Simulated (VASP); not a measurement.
# Tb4S (Im-3m) in VASP: a series of runs, part 2 of 2

VASP 6.6.1. The steps go on from the part before.

## 3. Single point, PBE

This run uses another cell than the first one: it holds 10 atoms, not 5.

Input file INCAR:

```
ALGO     = Normal         # electronic algorithm
EDIFF    = 1E-6           # SCF threshold, eV
ENCUT    = 500            # plane-wave cutoff, eV
GGA      = PE             # functional
GGA_COMPAT= F            
ISIF     = 2              # what is computed and relaxed
ISMEAR   = 0              # smearing method
LASPH    = T              # aspherical terms in the spheres
LCHARG   = F              # write CHGCAR
LMAXMIX  = 6              # l up to which the mixer works
LREAL    = F              # projectors in reciprocal space
LWAVE    = F              # write WAVECAR
NBANDS   = 53             # bands
NELM     = 200            # most SCF steps
PREC     = Accurate       # precision mode
SIGMA    = 0.2            # smearing width, eV
```

Input file KPOINTS:

```
k-points
0
Gamma
  4 4 4
```

Input file POSCAR:

```
Tb4S
1.0
    3.2999513121     -3.2999513121     -3.2999513121
   -3.2999513121     -3.2999513121      3.2999513121
   -6.5999026242      0.0000000000     -6.5999026242
Tb S
8 2
Direct
    0.0000000000      0.5000000000      0.0000000000
    0.5000000000      0.0000000000      0.5000000000
    0.5000000000      1.0000000000      0.0000000000
    0.0000000000      0.5000000000      0.5000000000
    0.2500000000      0.2500000000      0.7500000000
    0.7500000000      0.7500000000      0.2500000000
    0.7500000000      0.7500000000      0.7500000000
    0.2500000000      0.2500000000      0.2500000000
    0.5000000000      0.5000000000      0.5000000000
    0.0000000000      0.0000000000      0.0000000000
```

Potentials or basis: VASP PAW PBE potentials, release 64 (Tb_3, S), 4f in core.

On the command line:

```
$ cat potpaw_PBE.64/Tb_3/POTCAR potpaw_PBE.64/S/POTCAR > POTCAR
$ mpirun -np 1 vasp_std > vasp.out
```

OUTCAR:

```text
EDIFF = 1E-6
   ENCUT = 500
   GGA = PE
   ISIF = 2
   ISMEAR = 0
   LASPH = T
   LREAL = F
   NELM = 200
   PREC = Accurate

 ion  position               nearest neighbor table
   1  0.000  0.500  0.000-  10 2.86  10 2.86   6 3.30   7 3.30   8 3.30   3 3.30   5 3.30   3 3.30

   2  0.500  0.000  0.500-   9 2.86   9 2.86   6 3.30   7 3.30   8 3.30   4 3.30   5 3.30   4 3.30

   3  0.500  0.000  0.000-  10 2.86  10 2.86   6 3.30   7 3.30   8 3.30   1 3.30   5 3.30   1 3.30
[... 11 lines left out ...]
   9  0.500  0.500  0.500-   2 2.86   4 2.86   5 2.86   6 2.86   7 2.86   8 2.86   2 2.86   4 2.86

  10  0.000  0.000  0.000-   1 2.86   3 2.86   5 2.86   6 2.86   7 2.86   8 2.86   1 2.86   3 2.86

  LATTYP: Found a base centered orthorhombic cell.
 ALAT       =     6.5999026242
 B/A-ratio  =     1.4142135624
 C/A-ratio  =     1.4142135624

  Lattice vectors:

 A1 = (   3.2999513121,  -3.2999513121,  -3.2999513121)
 A2 = (  -3.2999513121,  -3.2999513121,   3.2999513121)
 A3 = (  -6.5999026242,   0.0000000000,  -6.5999026242)

Analysis of symmetry for initial positions (statically):
[... 205 lines left out ...]
      1     -19.3918      2.00000
      2     -19.3906      2.00000
      3     -19.3901      2.00000
      4     -19.3811      2.00000
      5     -19.3450      2.00000
      6     -19.2534      2.00000
[... 1165 lines left out ...]
     52       5.0969      0.00000
     53       5.7013      0.00000

------------------------ aborting loop because EDIFF is reached ----------------------------------------

  FORCE on cell =-STRESS in cart. coord.  units (eV):
  Direction    XX          YY          ZZ          XY          YZ          ZX
  --------------------------------------------------------------------------------------
  -------------------------------------------------------------------------------------
  Total        0.4069312      0.4827058      0.4069312      0.0000000      0.0000000      0.0286017
  in kB        2.2678744      2.6901749      2.2678744      0.0000000      0.0000000      0.1594006
  external PRESSURE =       2.4086412 kB  Pullay stress =       0.0000000 kB

 VOLUME and BASIS-vectors are now :
 -----------------------------------------------------------------------------
  energy-cutoff  :      500.00
  volume of cell :      287.48
      direct lattice vectors                 reciprocal lattice vectors
     3.299951312 -3.299951312 -3.299951312     0.075758693 -0.151517387 -0.075758693
    -3.299951312 -3.299951312  3.299951312    -0.075758693 -0.151517387  0.075758693
    -6.599902624  0.000000000 -6.599902624    -0.075758693  0.000000000 -0.075758693

 POSITION                                       TOTAL-FORCE (eV/Angst)
 -----------------------------------------------------------------------------------
     -1.64998     -1.64998      1.64998         0.000000      0.000000      0.000000
     -1.64998     -1.64998     -4.94993        -0.000000      0.000000     -0.000000
      1.64998     -1.64998     -1.64998        -0.000000      0.000000     -0.000000
     -4.94993     -1.64998     -1.64998         0.000000      0.000000      0.000000
     -4.94993     -1.64998     -4.94993         0.000000     -0.000000     -0.000000
     -1.64998     -4.94993     -1.64998        -0.000000      0.000000     -0.000000
     -4.94993     -4.94993     -4.94993        -0.000000      0.000000      0.000000
     -1.64998     -1.64998     -1.64998         0.000000     -0.000000      0.000000
     -3.29995     -3.29995     -3.29995        -0.000000      0.000000     -0.000000
      0.00000      0.00000      0.00000        -0.000000      0.000000     -0.000000
 -----------------------------------------------------------------------------------
    total drift:                                0.000000      0.000000      0.000000

  FREE ENERGIE OF THE ION-ELECTRON SYSTEM (eV)
  ---------------------------------------------------
  free  energy   TOTEN  =       -47.4446049306 eV

  energy  without entropy=      -47.1497804372  energy(sigma->0) =      -47.29719268
```

OSZICAR:

```text
N       E                     dE             d eps       ncg     rms          rms(c)
DAV:   1     0.440479209783E+03    0.44048E+03   -0.37709E+04  2226   0.138E+03
DAV:   2     0.423095021815E+01   -0.43625E+03   -0.42433E+03  2241   0.398E+02
DAV:   3    -0.447241383368E+02   -0.48955E+02   -0.46663E+02  3122   0.752E+01
DAV:   4    -0.473838801798E+02   -0.26597E+01   -0.25472E+01  2828   0.129E+01
DAV:   5    -0.474728875746E+02   -0.89007E-01   -0.87560E-01  2868   0.269E+00    0.437E+01
DAV:   6    -0.473656731334E+02    0.10721E+00   -0.77487E-01  2868   0.228E+00    0.268E+01
DAV:   7    -0.474571425368E+02   -0.91469E-01   -0.34780E-01  2980   0.210E+00    0.106E+00
DAV:   8    -0.474442863712E+02    0.12856E-01   -0.69189E-02  2652   0.717E-01    0.535E-01
DAV:   9    -0.474446051678E+02   -0.31880E-03   -0.92913E-03  2796   0.331E-01    0.172E-01
DAV:  10    -0.474445947732E+02    0.10395E-04   -0.30587E-04  2764   0.695E-02    0.542E-02
DAV:  11    -0.474446075767E+02   -0.12804E-04   -0.44192E-05  2756   0.232E-02    0.140E-02
DAV:  12    -0.474446058094E+02    0.17673E-05   -0.16422E-05  2260   0.107E-02    0.133E-02
DAV:  13    -0.474446049306E+02    0.87883E-06   -0.18575E-06  1900   0.538E-03
   1 F= -.47444605E+02 E0= -.47297193E+02  d E =-.294824E+00
```

stdout:

```text
POSCAR found type information on POSCAR TbS
 POSCAR found :  2 types and      10 ions
 scaLAPACK will be used
 LDA part: xc-table for (Slater+PW92), standard interpolation
 POSCAR, INCAR and KPOINTS ok, starting setup
 FFT: planning ... GRIDC
 FFT: planning ... GRID_SOFT
 FFT: planning ... GRID
 WAVECAR not read
 entering main loop
```

Run time: 2 min. Hardware: 1 thread of Intel Xeon 6975P-C (Granite Rapids), shared host; peak memory 0.48 GiB.

Results:

- Free energy: -47.4446 eV
- Pressure: 0.2 GPa
- Band gap on the k mesh: zero (bands 42 and 43 overlap by 0.63 eV)

Caveat: spin-orbit coupling is left out, which moves the levels of the heavy elements; the 4f electrons are frozen in the core, so they carry no moment and show no levels; the run has no spin polarisation. Spin polarisation is off, so any magnetic state and its effect on volume and gap are missing.
